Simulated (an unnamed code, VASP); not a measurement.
**BAs in VASP and in the unnamed code**

```
CELL_PARAMETERS angstrom
3.45064 0.00000 0.00000
-1.72532 2.98834 0.00000
0.00000 0.00000 21.82000
ATOMIC_POSITIONS crystal
B 0.00000 0.00000 0.66866
As 0.33333 0.66667 0.66844
```

Alike in both runs: task single point; functional r2SCAN; dispersion rVV10; k mesh 12 × 12 × 1; occupations gaussian, width 0.04 eV; no spin polarisation.

|  | VASP | unnamed code |
| --- | --- | --- |
| version | VASP 6.6.1 | unnamed code |
| potentials or method | VASP PAW PBE potentials, release 64 (B, As) | scalar-relativistic, plane waves, PAW |
| plane-wave cutoff (eV) | 460 | 500 |
| valence electrons in the cell | 8 | 18 |

```csv
,VASP,unnamed code,unnamed code less VASP
gap on the k mesh at the Fermi level (eV),1.03,1.03,-0.003
least direct gap on the mesh (eV),1.03,1.03,-0.003
rms of the force components (eV/Å),0.004,0.004,+0.0001
```

VASP's potentials were made for PBE, not for r2SCAN. Atom by atom the forces differ by 0.000 eV/Å (rms over components). VASP's potentials hold 8 valence electrons a cell and the unnamed code's 18, so a difference there can come from the potentials and not from the codes. The unnamed code's warnings: xc potential rough in thin density.

Run times:

- unnamed code: 20 s of wall time on 2 threads of an Arm Neoverse V1, started by `dft run input.yaml --threads 2 --pin off --max-ram 5120MiB --backend cpu --events-out ev --progress --plain --runs-dir out`.

Each run was timed once on a host shared with other jobs, which can slow it. A run may also have computed things that aren't shown. The unnamed code was a development build. These times show the scale of the cost.
